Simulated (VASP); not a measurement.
Crystal: HfRe3.

```
Hf Re
1.0
     4.03500    0.00000    0.00000
     0.00000    4.03500    0.00000
     0.00000    0.00000    4.03500
Hf Re
1 3
Cartesian
  0.0000 0.0000 0.0000
  0.0000 2.0175 2.0175
  2.0175 0.0000 2.0175
  2.0175 2.0175 0.0000
```

```yaml
Program: VASP 6.6.1
Task: relaxation of cell and atoms
Functional: LDA
Potentials_or_basis: VASP PAW LDA potentials, release 64 (Hf_pv, Re)
Cutoff: 600 eV
k_mesh: 5 × 5 × 5
Occupations: gaussian, width 0.05 eV
Spin: no spin polarisation
```

At the start: pressure -14.9 GPa; volume 16.42 Å³/atom.

Task: Where does the relaxation end?

Result: Over 4 steps the energy falls by 42.5 meV/atom and the volume is 15.57 Å³/atom (-5.2 %); space group Pm-3m (No. 221, to 0.1 Å) before and after.

Step by step:
```
step  energy change (eV)  largest force (eV/Å)  pressure (GPa)  volume (Å³)
   1              0.0000                0.0000          -14.87        65.69
   2              1.9264                0.0000           78.78        52.24
   3             -0.1691                0.0000           -1.24        62.46
   4             -0.1700                0.0000           -0.27        62.26
```

Final structure:
```
Hf Re
1.0
     3.96344    0.00000    0.00000
     0.00000    3.96344    0.00000
     0.00000    0.00000    3.96344
Hf Re
1 3
Direct
  0.00000 0.00000 0.00000
  0.00000 0.50000 0.50000
  0.50000 0.00000 0.50000
  0.50000 0.50000 0.00000
```

Timing: the LDA cell relaxation behind this (4 atoms in its input) took 52 s on one MPI rank of Intel Xeon 8481C. Command: `mpirun -np 1 vasp_std > vasp.out`. The host was shared with other jobs.
